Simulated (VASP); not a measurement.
# SiC (P6_3mc) in VASP: further runs, part 2 of 2

VASP 6.6.1. Earlier steps stand in the parts before.

## (3) G0W0 quasiparticle levels, PBE

This run uses another cell than the first one, of 9.73 Å³/atom.

The input, POSCAR:

```
SiC
1.0
    3.0138491144      0.0000000000      0.0000000000
   -1.5069245572      2.6100698963      0.0000000000
    0.0000000000      0.0000000000      4.9471459292
Si C
2 2
Direct
    0.3333333333      0.6666666667     -0.0003531274
    0.6666666667      0.3333333333      0.4996468726
    0.3333333333      0.6666666667      0.3753531274
    0.6666666667      0.3333333333      0.8753531274
```

The input, INCAR.step1:

```
SYSTEM = SiC
PREC = Accurate
ENCUT = 500
EDIFF = 1E-8
ISMEAR = 0
SIGMA = 0.01
LREAL = .False.
LASPH = .True.
NELM = 60
ALGO = Normal
LWAVE = .True.
LCHARG = .False.
GGA = PE
```

The input, INCAR.step2:

```
SYSTEM = SiC
PREC = Accurate
ENCUT = 500
EDIFF = 1E-8
ISMEAR = 0
SIGMA = 0.01
LREAL = .False.
LASPH = .True.
NELM = 1
ALGO = Exact
LWAVE = .True.
LCHARG = .False.
GGA = PE
NBANDS = 170
LOPTICS = .True.
ISTART = 1
```

The input, INCAR.step3:

```
SYSTEM = SiC
PREC = Accurate
ENCUT = 500
EDIFF = 1E-8
ISMEAR = 0
SIGMA = 0.01
LREAL = .False.
LASPH = .True.
ALGO = EVGW0
LWAVE = .False.
LCHARG = .False.
GGA = PE
NELMGW = 1
NBANDS = 170
ENCUTGW = 150.0
NOMEGA = 96
PRECFOCK = Fast
ISTART = 1
NBANDSGW = 16
OMEGAMAX = 20
```

The input, KPOINTS:

```
regular mesh
0
Gamma
  6 6 4
  0 0 0
```

Potentials or basis: VASP PAW PBE potentials, release 64 (Si_GW, C_GW).

Launch:

```
cat potpaw_PBE.64/Si_GW/POTCAR potpaw_PBE.64/C_GW/POTCAR > POTCAR
cp INCAR.step1 INCAR
mpirun -np 1 vasp_std > vasp.out
cp INCAR.step2 INCAR
mpirun -np 1 vasp_std > vasp.out
cp INCAR.step3 INCAR
mpirun -np 1 vasp_std > vasp.out
```

OUTCAR:

```text
SYSTEM = SiC
   PREC = Accurate
   ENCUT = 500
   EDIFF = 1E-8
   ISMEAR = 0
   LREAL = .False.
   LASPH = .True.
   GGA = PE
   NELMGW = 1
   ENCUTGW = 150.0
   PRECFOCK = Fast
   ISTART = 1

 ion  position               nearest neighbor table
   1  0.333  0.667  1.000-   4 1.85   4 1.85   4 1.85   3 1.86   2 3.02   2 3.02   2 3.02   2 3.02
                             2 3.02   2 3.02
   2  0.667  0.333  0.500-   3 1.85   3 1.85   3 1.85   4 1.86   1 3.02   1 3.02   1 3.02   1 3.02
                             1 3.02   1 3.02
   3  0.333  0.667  0.375-   2 1.85   2 1.85   2 1.85   1 1.86
   4  0.667  0.333  0.875-   1 1.85   1 1.85   1 1.85   2 1.86

  LATTYP: Found a hexagonal cell.
 ALAT       =     3.0138491144
 C/A-ratio  =     1.6414710032

  Lattice vectors:

 A1 = (   3.0138491144,   0.0000000000,   0.0000000000)
 A2 = (  -1.5069245572,   2.6100698963,   0.0000000000)
 A3 = (   0.0000000000,   0.0000000000,   4.9471459292)

Analysis of symmetry for initial positions (statically):
=====================================================================
 Subroutine PRICEL returns:
 Original cell was already a primitive cell.

 Routine SETGRP: Setting up the symmetry group for a
 hexagonal supercell.

 Subroutine GETGRP returns: Found 12 space group operations
 (whereof  6 operations were pure point group operations)
 out of a pool of 24 trial point group operations.

The static configuration has the point symmetry C_3v.
 The point group associated with its full space group is C_6v.

Analysis of symmetry for dynamics (positions and initial velocities):
=====================================================================
 Subroutine PRICEL returns:
 Original cell was already a primitive cell.

 Routine SETGRP: Setting up the symmetry group for a
[... 106 lines left out ...]
   NELM   =     60;   NELMIN=  2; NELMDL=  0     # of ELM steps
   EDIFF  = 0.1E-07   stopping-criterion for ELM
   LREAL  =      F    real-space projection
   EDIFFG = 0.1E-06   stopping-criterion for IOM
   NSW    =      0    number of steps for IOM
   IBRION =     -1    ionic relax: 0-MD 1-quasi-New 2-CG
   NFREE  =      0    steps in history (QN), initial steepest desc. (CG)
   ISIF   =      0    stress and relaxation
   ISYM   =      3    0-nonsym 1-usesym 2-fastsym
   POTIM  = 0.5000    time-step for ionic-motion
   TEBEG  =    0.0;   TEEND  =   0.0 temperature during run
   PSTRESS=    0.0 pullay stress
   NELECT =      16.0000    total number of electrons
   NUPDOWN=      -1.0000    fix difference up-down
   EMIN   =  10.00;   EMAX   =-10.00  energy-range for DOS
   EFERMI =   0.00;   METHOD = LEGACY
   ISMEAR =     0;   SIGMA  =   0.01  broadening in eV -4-tet -1-fermi 0-gaus
   EFERMI_NEDOS =   21; number of points for ismear=-14 and -15
   IALGO  =     38    algorithm
   IMIX   =      4    mixing-type and parameters
     AMIX     =   0.40;   BMIX     =  1.00
     AMIX_MAG =   1.60;   BMIX_MAG =  1.00
  volume/ion in A,a.u.               =       9.73        65.65
  Fermi-wavevector in a.u.,A,eV,Ry     =   1.217322  2.300404 20.162095  1.481872
  Thomas-Fermi vector in A             =   2.352646
   LORBIT       =      0    0 simple, 1 ext, 2 COOP (PROOUT), +10 PAW based schemes
   GGA     = PE    functional components
   LHFCALC =     T    Hartree Fock is set to
   PRECFOCK=fast      Normal, Fast or Accurate (Low or Medium for compatibility)
   ENCUT4O =  -1.0   cutoff for four orbital integrals eV
   NKREDX  =     1    reduce k-point grid by
   NKREDY  =     1    reduce k-point grid by
   NKREDZ  =     1    reduce k-point grid by
   AEXX    =    1.0000 exact exchange contribution
   HFSCREEN=    0.0000 screening length (either q_TF or 0.3 A-1)
   HFSCREENC=   0.0000 screening length for correlation (either q_TF or 0.3 A-1)
   ENCUTFOCK=  -1.0 apply spherical cutoff to Coloumb kernel
   IVDW    =     0    specifies the selected vdW correction
   LEPSILON=     F    determine dielectric tensor
   LRPA    =     F    only Hartree local field effects (RPA)
   LRPAFORCE           =     F    calculate RPA forces
   ENCUTGW             = 150.0    cutoff for response function in eV
   ENCUTGWSOFT         = 120.0    soft cutoff for Coulomb kernel in GW response function in eV
   ENCUTLF             =  -1.0    cutoff for local field effects
   NELMGW              =     1    number of iterations in solving QP/BSE equation
   NELMHF              =     1    number of iterations in the inner HF iteration
   NKREDLFX            =     1    NKREDLFY  =   1   NKREDLFZ  =   1
 non-spin polarized calculation
 Gauss-broadening in eV      SIGMA  =   0.01
  energy-cutoff  :      500.00
  volume of cell :       38.92
 maximum number of plane-waves:      1008
 NGX is ok and might be reduce to    24
   NGX = 11   NGY = 11   NGZ = 19
 maximum number of plane-waves:       174
 NGX is ok and might be reduce to    14

 QP shifts <psi_nk| G(iteration)W_0 |psi_nk>: iteration 1
 for sc-GW calculations column KS-energies equals QP-energies in previous step
 and V_xc(KS)=  KS-energies - (<T + V_ion + V_H > + <T+V_H+V_ion>^1  + <V_x>^1)

 k-point   1 :       0.0000    0.0000    0.0000
  band No.  KS-energies  QP-energies   sigma(KS)   V_xc(KS)     V^pw_x(r,r')   Z            occupation Imag(sigma)

      1      -7.4603      -8.5064     -14.3744     -12.9072     -22.0360       0.7129       2.0000       1.3345
      2      -3.6619      -4.6145     -15.2443     -13.9548     -21.9945       0.7388       2.0000       0.8415
      3      -0.4546      -1.4009     -13.4980     -12.2157     -18.2169       0.7379       2.0000       0.3338
      4       7.2681       6.5624     -15.4837     -14.5861     -17.7663       0.7861       2.0000       0.0327
      5       7.2681       6.5624     -15.4837     -14.5861     -17.7663       0.7861       2.0000       0.0327
      6       8.4931       7.9138     -15.7321     -15.0006     -17.6155       0.7920       2.0000       0.0278
[... 395 lines left out ...]
      2      -2.3694      -3.2745     -15.7016     -14.4583     -22.1457       0.7279       2.0000       0.6441
      3       0.6629      -0.2455     -13.9839     -12.7507     -18.3533       0.7367       2.0000       0.2370
      4       0.6629      -0.2455     -13.9839     -12.7507     -18.3533       0.7367       2.0000       0.2370
      5       2.6568       1.7343     -13.6298     -12.4034     -17.0439       0.7521       2.0000       0.1005
      6       2.6568       1.7343     -13.6298     -12.4034     -17.0439       0.7521       2.0000       0.1005
[... 8 lines left out ...]
     15      20.5681      21.0995     -10.7319     -11.4038      -4.9228       0.7909       0.0000      -0.1664
     16      20.5681      21.0995     -10.7319     -11.4038      -4.9228       0.7909       0.0000      -0.1664
```

OUTCAR.step1:

```text
SYSTEM = SiC
   PREC = Accurate
   ENCUT = 500
   EDIFF = 1E-8
   ISMEAR = 0
   LREAL = .False.
   LASPH = .True.
   NELM = 60
[... 541 lines left out ...]
      1.50692      0.87002      2.47183         0.000000      0.000000     -0.003932
     -0.00000      1.74005      1.85693         0.000000      0.000000      0.003932
      1.50692      0.87002      4.33050        -0.000000     -0.000000      0.003932
 -----------------------------------------------------------------------------------
    total drift:                                0.000000      0.000000     -0.000176

  FREE ENERGIE OF THE ION-ELECTRON SYSTEM (eV)
  ---------------------------------------------------
  free  energy   TOTEN  =       -29.9193595139 eV

  energy  without entropy=      -29.9193595139  energy(sigma->0) =      -29.91935951
```

It took 16 min on 1 thread of Intel Xeon 8259CL, shared host; peak memory 0.77 GiB.

Results:

```
Quasiparticle gap                                   : 2.96 eV
Least direct quasiparticle gap                      : 5.10 eV
Band gap of the starting levels on the mesh         : 2.16 eV
Least direct gap of the starting levels on the mesh : 4.09 eV
```

Caveat: the k points lie up to 0.40 Å⁻¹ apart; the cutoff is under 1.25 times the usual one of these potentials, so pressure, stress and relaxed cells hold a basis-set (Pulay) error; bands, screening cutoff and mesh are small and nothing is extrapolated, so the quasiparticle values aren't converged.
